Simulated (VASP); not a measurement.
# CrCuTeSe (P1) in VASP: single point with PBE+U

Aim: the single point of CrCuTeSe with PBE+U.

All numbers are computed with VASP 6.6.1; they aren't measurements. Logs are shortened: lines on timing, memory, paths and dates and some standing lists are left out, and cuts for length are marked.

## (1) The cell of the first run

The typed cell holds 4 atoms: a = 3.815 Å, b = 4.033 Å, c = 6.965 Å, α = 74.06°, β = 108.38°, γ = 120.93°.

## (2) Single point, PBE+U, collinear spin, ferromagnetic start

POSCAR

```
CrCuTeSe
1.0
    3.8134830000     -0.0937280000     -0.0681060000
   -1.9879120000      3.5089220000     -0.0247820000
   -2.0538370000      1.0811440000      6.5666300000
Te Se Cr Cu
1 1 1 1
Direct
    0.9007850000      0.9912950000      0.9982430000
    0.1466480000      0.7958470000      0.4170890000
    0.6887990000      0.2096920000      0.2141910000
    0.2283660000      0.7137790000      0.7603260000
```

INCAR.step1

```
  PREC = Accurate
  ENCUT = 520
  EDIFF = 1E-6
  ISMEAR = -1
  SIGMA = 0.1
  LREAL = F
  LASPH = T
  NELM = 150
  ALGO = Normal
  ISIF = 2
  LWAVE = F
  LCHARG = T
  ISPIN = 2
  MAGMOM = 0 0 3 1
  LMAXMIX = 4
  LDAU = T
  LDAUTYPE = 2
  LDAUL = -1 -1 2 2
  LDAUU = 0 0 3.52 6
  LDAUJ = 0 0 0 0
  LDAUPRINT = 1
  GGA = PE
  NBANDS = 30
```

KPOINTS.step1

```
Automatic mesh
0
Gamma
  6 5 3
  0.5 0 0
```

INCAR.step2

```
  PREC = Accurate
  ENCUT = 520
  EDIFF = 1E-6
  ISMEAR = -5
  SIGMA = 0.1
  LREAL = F
  LASPH = T
  NELM = 150
  ALGO = Normal
  ISIF = 2
  LWAVE = F
  LCHARG = F
  ISPIN = 2
  MAGMOM = 0 0 3 1
  LORBIT = 10
  LMAXMIX = 4
  LDAU = T
  LDAUTYPE = 2
  LDAUL = -1 -1 2 2
  LDAUU = 0 0 3.52 6
  LDAUJ = 0 0 0 0
  LDAUPRINT = 1
  GGA = PE
  NBANDS = 30
  NEDOS = 1001
  ICHARG = 11
```

KPOINTS.step2

```
regular mesh
0
Gamma
  9 8 5
```

Potentials or basis: VASP PAW PBE potentials, release 64 (Te, Se, Cr_pv, Cu).

On the command line:

```console
> cat potpaw_PBE.64/Te/POTCAR potpaw_PBE.64/Se/POTCAR potpaw_PBE.64/Cr_pv/POTCAR potpaw_PBE.64/Cu/POTCAR > POTCAR
> cp INCAR.step1 INCAR
> cp KPOINTS.step1 KPOINTS
> mpirun -np 1 vasp_std > vasp.out
> cp INCAR.step2 INCAR
> cp KPOINTS.step2 KPOINTS
> mpirun -np 1 vasp_std > vasp.out
```

OUTCAR:

```text
PREC = Accurate
   ENCUT = 520
   EDIFF = 1E-6
   ISMEAR = -5
   LREAL = F
   LASPH = T
   NELM = 150
   ISIF = 2
   ISPIN = 2
   LORBIT = 10
   GGA = PE
   ICHARG = 11

 ion  position               nearest neighbor table
   1  0.901  0.991  0.998-   3 2.43   4 2.44   3 2.69   4 2.78   2 2.79   3 2.90   4 3.05
   2  0.147  0.796  0.417-   4 2.26   3 2.46   3 2.58   1 2.79   3 2.82
   3  0.689  0.210  0.214-   1 2.43   2 2.46   2 2.58   1 2.69   2 2.82   1 2.90
   4  0.228  0.714  0.760-   2 2.26   1 2.44   1 2.78   1 3.05

  LATTYP: Found a triclinic cell.
 ALAT       =     3.8152425816
 B/A-ratio  =     1.0570708606
 C/A-ratio  =     1.7835219657
 COS(alpha) =     0.0070802828
 COS(beta)  =     0.2378654054
 COS(gamma) =     0.5139511227

  Lattice vectors:

 A1 = (  -3.8134830000,   0.0937280000,   0.0681060000)
 A2 = (  -1.9879120000,   3.5089220000,  -0.0247820000)
 A3 = (  -1.7596460000,  -0.9874160000,  -6.4985240000)

Analysis of symmetry for initial positions (statically):
=====================================================================
 Subroutine PRICEL returns:
 Original cell was already a primitive cell.

 Routine SETGRP: Setting up the symmetry group for a
 triclinic supercell.

 Subroutine GETGRP returns: Found  1 space group operations
 (whereof  1 operations were pure point group operations)
 out of a pool of  2 trial point group operations.

The static configuration has the point symmetry C_1 .

Analysis of symmetry for dynamics (positions and initial velocities):
=====================================================================
 Subroutine PRICEL returns:
 Original cell was already a primitive cell.

 Routine SETGRP: Setting up the symmetry group for a
 triclinic supercell.

 Subroutine GETGRP returns: Found  1 space group operations
 (whereof  1 operations were pure point group operations)
 out of a pool of  2 trial point group operations.

The dynamic configuration has the point symmetry C_1 .

Analysis of structural, dynamic, and magnetic symmetry:
=====================================================================
 Subroutine PRICEL returns:
 Original cell was already a primitive cell.

 Routine SETGRP: Setting up the symmetry group for a
 triclinic supercell.

 Subroutine GETGRP returns: Found  1 space group operations
 (whereof  1 operations were pure point group operations)
 out of a pool of  2 trial point group operations.

The overall configuration has the point symmetry C_1 .

 Subroutine INISYM returns: Found  1 space group operations
 (whereof  1 operations are pure point group operations),
 and found     1 'primitive' translations

----------------------------------------------------------------------------------------

                                     Primitive cell

  volume of cell :      86.3989

  direct lattice vectors                    reciprocal lattice vectors
     3.813483000 -0.093728000 -0.068106000     0.267000839  0.151677591  0.058537010
    -1.987912000  3.508922000 -0.024782000     0.006271429  0.288219481 -0.045491564
    -2.053837000  1.081144000  6.566630000     0.002792875  0.002660849  0.152720551

  length of vectors
     3.815242582  4.032981759  6.964750414     0.312605376  0.291854899  0.152769260

  position of ions in fractional coordinates (direct lattice)
     0.900785000  0.991295000  0.998243000
     0.146648000  0.795847000  0.417089000
     0.688799000  0.209692000  0.214191000
     0.228366000  0.713779000  0.760326000

  ion indices of the primitive-cell ions
   primitive index   ion index
                 1           1
                 2           2
                 3           3
                 4           4

----------------------------------------------------------------------------------------

 KPOINTS: regular mesh

Automatic generation of k-mesh.
 Grid dimensions read from file:
 generate k-points for:    9    8    5

[... 92 lines left out ...]
   U (eV)           for each species LDAUU =   0.0  0.0  3.5  6.0
   J (eV)           for each species LDAUJ =   0.0  0.0  0.0  0.0
   GGA     = PE    functional components
   LHFCALC =     F    Hartree Fock is set to
   AEXX    =    0.0000 exact exchange contribution
   IVDW    =     0    specifies the selected vdW correction
   LEPSILON=     F    determine dielectric tensor
   LRPA    =     F    only Hartree local field effects (RPA)
 spin polarized calculation
 Fermi weights with tetrahedron method with Bloechl corrections
  energy-cutoff  :      520.00
  volume of cell :       86.40
 maximum number of plane-waves:      2349

atom =   3  type =  3  l = 2

 onsite density matrix

spin component  1

  0.8729  0.0174 -0.0036 -0.0077 -0.0074
  0.0174  0.6851  0.0098 -0.0187  0.0091
 -0.0036  0.0098  0.8900  0.0158 -0.0038
 -0.0077 -0.0187  0.0158  0.6040  0.0063
 -0.0074  0.0091 -0.0038  0.0063  0.8710

spin component  2

  0.0483 -0.0136  0.0009  0.0102 -0.0006
 -0.0136  0.0941 -0.0013 -0.0000 -0.0047
  0.0009 -0.0013  0.0171 -0.0091 -0.0001
  0.0102 -0.0000 -0.0091  0.1272 -0.0077
 -0.0006 -0.0047 -0.0001 -0.0077  0.0450

 occupancies and eigenvectors

  o =  0.0163  v =  0.0000  0.0000  0.0000  0.0000  0.0000  0.0515 -0.0092 -0.9944 -0.0882 -0.0270      0.0000  0.0000  0.0000  0.0000  0.0000  0.0000  0.0000  0.0000  0.0000  0.0000
  o =  0.0428  v =  0.0000  0.0000  0.0000  0.0000  0.0000 -0.7303 -0.2519 -0.0208  0.0275 -0.6341      0.0000  0.0000  0.0000  0.0000  0.0000  0.0000  0.0000  0.0000  0.0000  0.0000
  o =  0.0447  v =  0.0000  0.0000  0.0000  0.0000  0.0000 -0.6203 -0.1006 -0.0644  0.1404  0.7624      0.0000  0.0000  0.0000  0.0000  0.0000  0.0000  0.0000  0.0000  0.0000  0.0000
  o =  0.0982  v =  0.0000  0.0000  0.0000  0.0000  0.0000  0.2508 -0.9618  0.0245 -0.0577  0.0899      0.0000  0.0000  0.0000  0.0000  0.0000  0.0000  0.0000  0.0000  0.0000  0.0000
  o =  0.1299  v =  0.0000  0.0000  0.0000  0.0000  0.0000 -0.1283  0.0358  0.0779 -0.9841  0.0882      0.0000  0.0000  0.0000  0.0000  0.0000  0.0000  0.0000  0.0000  0.0000  0.0000
  o =  0.5986  v =  0.0117  0.2181 -0.0604  0.9735 -0.0304  0.0000  0.0000  0.0000  0.0000  0.0000      0.0000  0.0000  0.0000  0.0000  0.0000  0.0000  0.0000  0.0000  0.0000  0.0000
  o =  0.6868  v = -0.1018  0.9688 -0.0324 -0.2192 -0.0448  0.0000  0.0000  0.0000  0.0000  0.0000      0.0000  0.0000  0.0000  0.0000  0.0000  0.0000  0.0000  0.0000  0.0000  0.0000
  o =  0.8656  v = -0.6118 -0.1060 -0.1651 -0.0031 -0.7663  0.0000  0.0000  0.0000  0.0000  0.0000      0.0000  0.0000  0.0000  0.0000  0.0000  0.0000  0.0000  0.0000  0.0000  0.0000
  o =  0.8801  v = -0.7704 -0.0454 -0.0532  0.0359  0.6327  0.0000  0.0000  0.0000  0.0000  0.0000      0.0000  0.0000  0.0000  0.0000  0.0000  0.0000  0.0000  0.0000  0.0000  0.0000
  o =  0.8920  v =  0.1472 -0.0251 -0.9824 -0.0540  0.0979  0.0000  0.0000  0.0000  0.0000  0.0000      0.0000  0.0000  0.0000  0.0000  0.0000  0.0000  0.0000  0.0000  0.0000  0.0000

atom =   4  type =  4  l = 2

 onsite density matrix

spin component  1

  0.9521 -0.0012  0.0016 -0.0038  0.0012
 -0.0012  0.9437 -0.0017 -0.0042 -0.0024
  0.0016 -0.0017  0.9388  0.0006 -0.0012
 -0.0038 -0.0042  0.0006  0.9451 -0.0007
  0.0012 -0.0024 -0.0012 -0.0007  0.9519

spin component  2

  0.9534 -0.0008  0.0032 -0.0007 -0.0000
 -0.0008  0.9555 -0.0011  0.0002  0.0009
  0.0032 -0.0011  0.9406  0.0046 -0.0018
 -0.0007  0.0002  0.0046  0.9545  0.0001
 -0.0000  0.0009 -0.0018  0.0001  0.9550

 occupancies and eigenvectors

  o =  0.9378  v = -0.0153  0.4561  0.8519  0.2006  0.1606  0.0000  0.0000  0.0000  0.0000  0.0000      0.0000  0.0000  0.0000  0.0000  0.0000  0.0000  0.0000  0.0000  0.0000  0.0000
  o =  0.9383  v =  0.0000  0.0000  0.0000  0.0000  0.0000 -0.2055  0.0493  0.9332 -0.2740  0.0974      0.0000  0.0000  0.0000  0.0000  0.0000  0.0000  0.0000  0.0000  0.0000  0.0000
  o =  0.9393  v =  0.2884  0.5474 -0.4521  0.6382  0.0742  0.0000  0.0000  0.0000  0.0000  0.0000      0.0000  0.0000  0.0000  0.0000  0.0000  0.0000  0.0000  0.0000  0.0000  0.0000
  o =  0.9480  v =  0.3406 -0.6150  0.2543  0.5894 -0.3062  0.0000  0.0000  0.0000  0.0000  0.0000      0.0000  0.0000  0.0000  0.0000  0.0000  0.0000  0.0000  0.0000  0.0000  0.0000
  o =  0.9521  v =  0.3928  0.3265  0.0582 -0.3240 -0.7942  0.0000  0.0000  0.0000  0.0000  0.0000      0.0000  0.0000  0.0000  0.0000  0.0000  0.0000  0.0000  0.0000  0.0000  0.0000
  o =  0.9535  v =  0.0000  0.0000  0.0000  0.0000  0.0000  0.8443  0.4885  0.1345 -0.1288 -0.1177      0.0000  0.0000  0.0000  0.0000  0.0000  0.0000  0.0000  0.0000  0.0000  0.0000
  o =  0.9544  v =  0.0000  0.0000  0.0000  0.0000  0.0000 -0.3578  0.3983 -0.0490 -0.1234 -0.8341      0.0000  0.0000  0.0000  0.0000  0.0000  0.0000  0.0000  0.0000  0.0000  0.0000
  o =  0.9546  v = -0.8039  0.0867 -0.0422  0.3165 -0.4942  0.0000  0.0000  0.0000  0.0000  0.0000      0.0000  0.0000  0.0000  0.0000  0.0000  0.0000  0.0000  0.0000  0.0000  0.0000
  o =  0.9558  v =  0.0000  0.0000  0.0000  0.0000  0.0000 -0.0930  0.3533  0.2194  0.9025  0.0622      0.0000  0.0000  0.0000  0.0000  0.0000  0.0000  0.0000  0.0000  0.0000  0.0000
  o =  0.9569  v =  0.0000  0.0000  0.0000  0.0000  0.0000 -0.3292  0.6895 -0.2462 -0.2803  0.5263      0.0000  0.0000  0.0000  0.0000  0.0000  0.0000  0.0000  0.0000  0.0000  0.0000

 number of electron      35.0000000 magnetization       3.3278073

 Free energy of the ion-electron system (eV)
  ---------------------------------------------------
  ext. energy  EPLUGINS =         0.00000000
  ---------------------------------------------------
  free energy    TOTEN  =       -15.16829719 eV

  energy without entropy =      -15.16829719  energy(sigma->0) =      -15.16829719

 E-fermi :   5.8043     XC(G=0):  -9.9658

 val. band max:        5.8947561757   @ k =   0.2222   0.1250  -0.0000
 cond. band min:       5.7671187770   @ k =  -0.4444  -0.2500   0.4000
 fundamental gap:     -0.1276373987
 Fermi energy:         5.8042579784

 spin component 1

 k-point     1 :       0.0000    0.0000    0.0000
  band No.  band energies     occupation
      1     -38.2925      1.00000
      2     -38.1978      1.00000
      3     -38.1453      1.00000
      4      -8.3591      1.00000
      5      -6.1193      1.00000
      6      -0.8746      1.00000
[... 1529 lines left out ...]
     28      15.5034      0.00000
     29      16.0575      0.00000

 [... further k-points ...]

 [bands above 29 left out]

------------------------ aborting loop because EDIFF is reached ----------------------------------------

  FORCE on cell =-STRESS in cart. coord.  units (eV):
  Direction    XX          YY          ZZ          XY          YZ          ZX
  --------------------------------------------------------------------------------------
  -------------------------------------------------------------------------------------
  Total        5.9196421      2.5828300      9.4415632      0.4774213      1.9661719     -1.2474379
  in kB      109.7735455     47.8958699    175.0838743      8.8532767     36.4605936    -23.1324259
  external PRESSURE =     110.9177632 kB  Pullay stress =       0.0000000 kB

 VOLUME and BASIS-vectors are now :
 -----------------------------------------------------------------------------
  energy-cutoff  :      520.00
  volume of cell :       86.40
      direct lattice vectors                 reciprocal lattice vectors
     3.813483000 -0.093728000 -0.068106000     0.267000839  0.151677591  0.058537010
    -1.987912000  3.508922000 -0.024782000     0.006271429  0.288219481 -0.045491564
    -2.053837000  1.081144000  6.566630000     0.002792875  0.002660849  0.152720551

 POSITION                                       TOTAL-FORCE (eV/Angst)
 -----------------------------------------------------------------------------------
     -0.58571      4.47319      6.46918         1.641281     -0.541570     -3.165452
     -1.87947      3.22975      2.70916        -0.537536     -0.224984      1.340826
      1.76996      0.90280      1.35441        -0.653350      1.177332      1.631969
     -2.10965      3.30521      4.95954        -0.450395     -0.410779      0.192657
 -----------------------------------------------------------------------------------
    total drift:                               -0.000350     -0.001816     -0.001253

  FREE ENERGIE OF THE ION-ELECTRON SYSTEM (eV)
  ---------------------------------------------------
  free  energy   TOTEN  =       -15.1682971924 eV

  energy  without entropy=      -15.1682971924  energy(sigma->0) =      -15.16829719

 total charge

# of ion       s       p       d       tot
------------------------------------------
    1        1.370   2.083   0.074   3.527
    2        1.461   2.388   0.053   3.901
    3        0.261   6.230   4.221  10.712
    4        0.392   0.252   9.469  10.113
--------------------------------------------------
tot          3.483  10.953  13.817  28.253

 magnetization (x)

# of ion       s       p       d       tot
------------------------------------------
    1       -0.012  -0.223   0.015  -0.220
    2       -0.009  -0.207   0.008  -0.207
    3        0.046   0.043   3.567   3.656
    4       -0.001  -0.020  -0.030  -0.051
--------------------------------------------------
tot          0.024  -0.407   3.560   3.177
```

It took 6 min on 1 thread of Intel Xeon 6975P-C (Granite Rapids), shared host; peak memory 0.82 GiB.

What came out:

| Quantity | Value |
| --- | --- |
| Net moment | 3.33 μB per cell |
| Site moments | Te -0.22; Se -0.21; Cr +3.66; Cu -0.05 μB |
| Valence electrons inside the program's atomic spheres | Te 3.53; Se 3.90; Cr 10.71; Cu 10.11 |

Eigenvalues of the final occupation matrices:
| site | spin | trace | eigenvalues |
| --- | --- | --- | --- |
| site 3 d | 1 | 3.92 | 0.60 0.69 0.87 0.88 0.89 |
| site 3 d | 2 | 0.33 | 0.02 0.04 0.04 0.10 0.13 |
| site 4 d | 1 | 4.73 | 0.94 0.94 0.95 0.95 0.95 |
| site 4 d | 2 | 4.76 | 0.94 0.95 0.95 0.96 0.96 |

Caveat: an empty level that is flat over the whole mesh marks a ghost state of the potentials, not a band; spin-orbit coupling is left out, which moves the levels of the heavy elements. The state reached can hang on the start; a lower one may exist.
